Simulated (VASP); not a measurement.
# Ga2O3 (C2/m) in VASP: notebook, part 2 of 2

VASP 6.6.1. Earlier steps stand in the parts before.

### Step 3. Single point, PBE (strain -0.050 along x and y, +0.025 along z)

Input file INCAR:

```
SYSTEM = Ga2O3
  ALGO = Normal
  EDIFF = 1E-6
  ENCUT = 600
  GGA = PE
  GGA_COMPAT = .False.
  ISIF = 2
  ISMEAR = 0
  KPAR = 4
  LASPH = .True.
  LCHARG = .True.
  LREAL = .False.
  LVHAR = .True.
  LWAVE = .False.
  NBANDS = 55
  NELM = 120
  PREC = Accurate
  SIGMA = 0.05
```

Input file KPOINTS:

```
k-points
0
Gamma
  10 10 6
  0 0 0
```

Input file POSCAR:

```
Ga2O3
1.0
    5.9160590369     -1.4646686970      0.0117797520
    5.9160590369      1.4646686970      0.0117797520
   -1.3325872907      0.0000000000      5.8503865487
Ga O
4 6
Direct
    0.0899134338      0.0899134338      0.7947233214
    0.9100865662      0.9100865662      0.2052766786
    0.6585007298      0.6585007298      0.3141978958
    0.3414992702      0.3414992702      0.6858021042
    0.1634883771      0.1634883771      0.1092060624
    0.8365116229      0.8365116229      0.8907939376
    0.1737013129      0.1737013129      0.5643594349
    0.8262986871      0.8262986871      0.4356405651
    0.4960195696      0.4960195696      0.2566813611
    0.5039804304      0.5039804304      0.7433186389
```

Potentials or basis: VASP PAW PBE potentials, release 64 (Ga_d, O).

Run with:

```sh
cat potpaw_PBE.64/Ga_d/POTCAR potpaw_PBE.64/O/POTCAR > POTCAR
mpirun -np 4 vasp_std > vasp.out
```

It took 18 min on 4 MPI ranks of Oxide Virtual Turin-like, shared host; peak memory 0.92 GiB.

Results (log left out):

| Property | Result |
| --- | --- |
| Free energy | -58.8092 eV |
| Pressure | 18.2 GPa |
| Largest force | 2.002 eV/Å |
| Band gap on the k mesh | 2.54 eV (least direct gap 2.69 eV) |

Forces in eV/Å, atoms in the order of the input:
```
Ga   1.639  0.000  1.149
Ga  -1.639  0.000 -1.149
Ga   0.546  0.000  0.175
Ga  -0.546  0.000 -0.175
O    0.213  0.000 -0.705
O   -0.213  0.000  0.705
O   -0.534  0.000 -0.108
O    0.534  0.000  0.108
O    0.573  0.000  0.355
O   -0.573  0.000 -0.355
```

Stress tensor (GPa, compression positive):
```
23.34  0.00  0.32
 0.00 30.92  0.00
 0.32  0.00  0.24
```

Levels at points of the mesh, in eV from the valence-band top:
```
           k point  band 41  band 42  band 43  band 44  band 45  band 46  band 47  band 48
(0.00, 0.00, 0.00)    -0.48    -0.43    -0.40    -0.15     2.54     5.62     7.28     7.30
(0.50, 0.00, 0.00)    -0.91    -0.74    -0.72    -0.37     5.82     6.25     7.06     7.79
(0.50, 0.50, 0.00)    -0.67    -0.42    -0.39    -0.24     4.63     4.92     6.34     7.03
(0.00, 0.00, 0.50)    -0.75    -0.40    -0.26    -0.21     4.96     5.06     7.03     7.82
(0.50, 0.00, 0.50)    -1.24    -1.04    -0.69    -0.68     7.16     7.16     7.75     7.99
(0.50, 0.50, 0.50)    -0.55    -0.45    -0.37    -0.07     5.39     5.43     6.51     7.16
```

Caveat: the cell differs from its parent crystal (strain -0.050 along x and y, +0.025 along z); the stress differs along the axes, from 0 to 31 GPa; forces of over 1 eV/Å act on the atoms, so gaps and moduli don't describe the material at rest. A k mesh can miss the band edges.

### Step 4. Single point, PBE (strain +0.000 along x and y, -0.025 along z)

Input file INCAR:

```
SYSTEM = Ga2O3
PREC     = Accurate       ! precision mode
ENCUT    = 600            ! plane-wave cutoff, eV
EDIFF    = 1E-6           ! SCF threshold, eV
ISMEAR   = 0              ! smearing method
SIGMA    = 0.05           ! smearing width, eV
LREAL    = .False.        ! projectors in reciprocal space
LASPH    = .True.         ! aspherical terms in the spheres
NELM     = 120            ! most SCF steps
ALGO     = Normal         ! electronic algorithm
ISIF     = 2              ! what is computed and relaxed
LWAVE    = .False.        ! write WAVECAR
LCHARG   = .False.        ! write CHGCAR
GGA      = PE             ! functional
NBANDS   = 55             ! bands
GGA_COMPAT= .False.      
KPAR     = 4
```

Input file KPOINTS:

```
regular mesh
0
Gamma
  10 10 6
  0 0 0
```

POSCAR: that of step 3 with these lines changed.

```diff
@@ -2,5 +2,5 @@
 1.0
-    5.9160590369     -1.4646686970      0.0117797520
-    5.9160590369      1.4646686970      0.0117797520
-   -1.3325872907      0.0000000000      5.8503865487
+    6.2274305652     -1.5417565232      0.0112051300
+    6.2274305652      1.5417565232      0.0112051300
+   -1.4027234639      0.0000000000      5.5650018391
 Ga O
```

Potentials or basis: VASP PAW PBE potentials, release 64 (Ga_d, O).

Run with:

```sh
cat potpaw_PBE.64/Ga_d/POTCAR potpaw_PBE.64/O/POTCAR > POTCAR
mpirun -np 4 vasp_std > vasp.out
```

OUTCAR:

```text
SYSTEM = Ga2O3
   PREC = Accurate
   ENCUT = 600
   EDIFF = 1E-6
   ISMEAR = 0
   LREAL = .False.
   LASPH = .True.
   NELM = 120
   ISIF = 2
   GGA = PE

 ion  position               nearest neighbor table
   1  0.090  0.090  0.795-   5 1.82  10 1.86  10 1.86   7 1.87
   2  0.910  0.910  0.205-   6 1.82   9 1.86   9 1.86   8 1.87
   3  0.659  0.659  0.314-   5 1.95   5 1.95   9 1.97   8 2.04   7 2.08   7 2.08
   4  0.341  0.341  0.686-   6 1.95   6 1.95  10 1.97   7 2.04   8 2.08   8 2.08
   5  0.163  0.163  0.109-   1 1.82   3 1.95   3 1.95
   6  0.837  0.837  0.891-   2 1.82   4 1.95   4 1.95
[... 1617 lines left out ...]
  external PRESSURE =      52.3465529 kB  Pullay stress =       0.0000000 kB

 VOLUME and BASIS-vectors are now :
 -----------------------------------------------------------------------------
  energy-cutoff  :      600.00
  volume of cell :      106.91
      direct lattice vectors                 reciprocal lattice vectors
     6.227430565 -1.541756523  0.011205130     0.080253538 -0.324305422  0.020228838
     6.227430565  1.541756523  0.011205130     0.080253538  0.324305422  0.020228838
    -1.402723464  0.000000000  5.565001839    -0.000323181  0.000000000  0.179612998

 POSITION                                       TOTAL-FORCE (eV/Angst)
 -----------------------------------------------------------------------------------
      0.00508      0.00000      4.42465        -0.319569      0.000000     -0.434997
     11.04706      0.00000      1.16276         0.319569      0.000000      0.434997
      7.76080      0.00000      1.76327        -0.160372      0.000000      0.053818
      3.29134      0.00000      3.82414         0.160372      0.000000     -0.053818
      1.88304      0.00000      0.61140         0.247884      0.000000      0.263848
      9.16910      0.00000      4.97602        -0.247884      0.000000     -0.263848
      1.37179      0.00000      3.14455         0.088848      0.000000     -0.007532
      9.68035      0.00000      2.44286        -0.088848      0.000000      0.007532
      5.81780      0.00000      1.43955         0.071006      0.000000      0.000744
      5.23434      0.00000      4.14786        -0.071006      0.000000     -0.000744
 -----------------------------------------------------------------------------------
    total drift:                                0.000000      0.000000     -0.000000

  FREE ENERGIE OF THE ION-ELECTRON SYSTEM (eV)
  ---------------------------------------------------
  free  energy   TOTEN  =       -59.5943442189 eV

  energy  without entropy=      -59.5943442189  energy(sigma->0) =      -59.59434422
```

OSZICAR:

```text
N       E                     dE             d eps       ncg     rms          rms(c)
DAV:   1     0.128397381993E+04    0.12840E+04   -0.43571E+04 22584   0.319E+03
DAV:   2     0.224902265434E+03   -0.10591E+04   -0.99179E+03 19072   0.875E+02
DAV:   3    -0.453716438100E+02   -0.27027E+03   -0.26221E+03 22015   0.278E+02
DAV:   4    -0.679529934957E+02   -0.22581E+02   -0.22311E+02 22879   0.856E+01
DAV:   5    -0.688226201388E+02   -0.86963E+00   -0.86775E+00 25230   0.173E+01    0.176E+01
DAV:   6    -0.594768363388E+02    0.93458E+01   -0.30947E+01 34407   0.613E+01    0.493E+00
DAV:   7    -0.596485917338E+02   -0.17176E+00   -0.33076E+00 21231   0.102E+01    0.350E+00
DAV:   8    -0.596311119144E+02    0.17480E-01   -0.57544E-01 27734   0.729E+00    0.139E+00
DAV:   9    -0.595924297566E+02    0.38682E-01   -0.15695E-01 27936   0.544E+00    0.274E-01
DAV:  10    -0.595940015705E+02   -0.15718E-02   -0.26193E-02 26063   0.126E+00    0.192E-01
DAV:  11    -0.595942291483E+02   -0.22758E-03   -0.35666E-03 23759   0.822E-01    0.902E-02
DAV:  12    -0.595943252420E+02   -0.96094E-04   -0.93117E-04 24988   0.473E-01    0.193E-02
DAV:  13    -0.595943421028E+02   -0.16861E-04   -0.17405E-04 27711   0.966E-02    0.748E-03
DAV:  14    -0.595943447207E+02   -0.26178E-05   -0.19926E-05 19284   0.650E-02    0.745E-03
DAV:  15    -0.595943442189E+02    0.50173E-06   -0.58121E-06 22847   0.214E-02
   1 F= -.59594344E+02 E0= -.59594344E+02  d E =-.111896E-14
```

It took 20 min on 4 MPI ranks of Oxide Virtual Turin-like, shared host; peak memory 0.98 GiB.

Results:

```
Free energy            : -59.5943 eV
Pressure               : 5.2 GPa
Largest force          : 0.540 eV/Å
Band gap on the k mesh : 2.09 eV
```

Forces on the atoms (eV/Å):
```
Ga  -0.320  0.000 -0.435
Ga   0.320  0.000  0.435
Ga  -0.160  0.000  0.054
Ga   0.160  0.000 -0.054
O    0.248  0.000  0.264
O   -0.248  0.000 -0.264
O    0.089  0.000 -0.008
O   -0.089  0.000  0.008
O    0.071  0.000  0.001
O   -0.071  0.000 -0.001
```

Stress tensor (GPa, compression positive):
```
 2.85  0.00  0.17
 0.00  2.22  0.00
 0.17  0.00 10.64
```

Caveat: the cell differs from its parent crystal (strain +0.000 along x and y, -0.025 along z); the stress differs along the axes, from 2 to 11 GPa.

### Step 5. Single point, PBE (strain -0.050 along x and y, +0.050 along z)

Input file INCAR:

```
SYSTEM = Ga2O3
PREC = Accurate
ENCUT = 600
EDIFF = 1E-6
ISMEAR = 0
SIGMA = 0.05
LREAL = .False.
LASPH = .True.
NELM = 120
ALGO = Normal
ISIF = 2
LWAVE = .False.
LCHARG = .False.
GGA = PE
NBANDS = 55
GGA_COMPAT = .False.
KPAR = 4
```

Input file KPOINTS:

```
Automatic mesh
0
Gamma
  10 10 6
  0 0 0
```

POSCAR: that of step 4 with these lines changed.

```diff
@@ -2,5 +2,5 @@
 1.0
-    6.2274305652     -1.5417565232      0.0112051300
-    6.2274305652      1.5417565232      0.0112051300
-   -1.4027234639      0.0000000000      5.5650018391
+    5.9160590369     -1.4646686970      0.0120670631
+    5.9160590369      1.4646686970      0.0120670631
+   -1.3325872907      0.0000000000      5.9930789036
 Ga O
```

Run with:

```sh
cat potpaw_PBE.64/Ga_d/POTCAR potpaw_PBE.64/O/POTCAR > POTCAR
mpirun -np 4 vasp_std > vasp.out
```

It took 16 min on 4 MPI ranks of Oxide Virtual Turin-like, shared host; peak memory 0.95 GiB.

Results (log left out):

```yaml
Free_energy: -58.7481 eV
Pressure: 13.0 GPa
Largest_force: 2.295 eV/Å
Band_gap_on_the_k_mesh: 2.22 eV (least direct gap 2.36 eV)
```

Forces in eV/Å, atoms in the order of the input:
```
Ga   1.882  0.000  1.314
Ga  -1.882  0.000 -1.314
Ga   0.734  0.000  0.117
Ga  -0.734  0.000 -0.117
O    0.071  0.000 -0.712
O   -0.071  0.000  0.712
O   -0.610  0.000 -0.033
O    0.610  0.000  0.033
O    0.516  0.000  0.350
O   -0.516  0.000 -0.350
```

Stress tensor (GPa, compression positive):
```
19.84  0.00  0.15
 0.00 28.11  0.00
 0.15  0.00 -8.92
```

Levels at points of the mesh, in eV from the valence-band top:
```csv
k point,band 42,band 43,band 44,band 45,band 46,band 47
"(0.00, 0.00, 0.00)",-0.37,-0.34,-0.14,2.22,5.29,7.08
"(0.50, 0.00, 0.00)",-0.88,-0.68,-0.36,5.62,5.81,6.63
"(0.50, 0.50, 0.00)",-0.36,-0.33,-0.20,4.32,4.60,6.29
"(0.00, 0.00, 0.50)",-0.34,-0.21,-0.19,4.63,4.77,6.70
"(0.50, 0.00, 0.50)",-1.02,-0.65,-0.63,6.89,6.90,7.34
"(0.50, 0.50, 0.50)",-0.38,-0.32,-0.08,5.06,5.12,6.21
```

Caveat: the cell differs from its parent crystal (strain -0.050 along x and y, +0.050 along z); the stress differs along the axes, from -9 to 28 GPa; forces of over 1 eV/Å act on the atoms, so gaps and moduli don't describe the material at rest. A k mesh can miss the band edges.

### Step 6. Overview

```tsv
cell	gap on the mesh (eV)	pressure (GPa)	largest force (eV/Å)
a = 6.736, b = 6.736, c = 6.171 Å, angles 103.3, 103.3, 27.8°, 10 atoms	0.81	-18.6	0.54
a = 6.095, b = 6.095, c = 6.000 Å, angles 102.3, 102.3, 27.8°, 10 atoms	2.54	18.2	2.00
a = 6.415, b = 6.415, c = 5.739 Å, angles 103.6, 103.6, 27.8°, 10 atoms	2.09	5.2	0.54
a = 6.095, b = 6.095, c = 6.139 Å, angles 102.0, 102.0, 27.8°, 10 atoms	2.22	13.0	2.30
```

Alike in all rows: task single point; level PBE; potentials or basis VASP PAW PBE potentials, release 64 (Ga_d, O); no spin polarisation; k mesh 10 × 10 × 6; cutoff (eV) 600; smearing gaussian 0.05 eV.

Caveats: forces of over 1 eV/Å act on the atoms, so gaps and moduli don't describe the material at rest (at least some runs); the cell stands under tension (at least some runs); the stress differs along the axes, from 0 to 31 GPa (at least some runs); the stress differs along the axes, from 2 to 11 GPa (at least some runs); the stress differs along the axes, from -9 to 28 GPa (at least some runs).

Absolute energies hang on the potentials; compare differences alone.
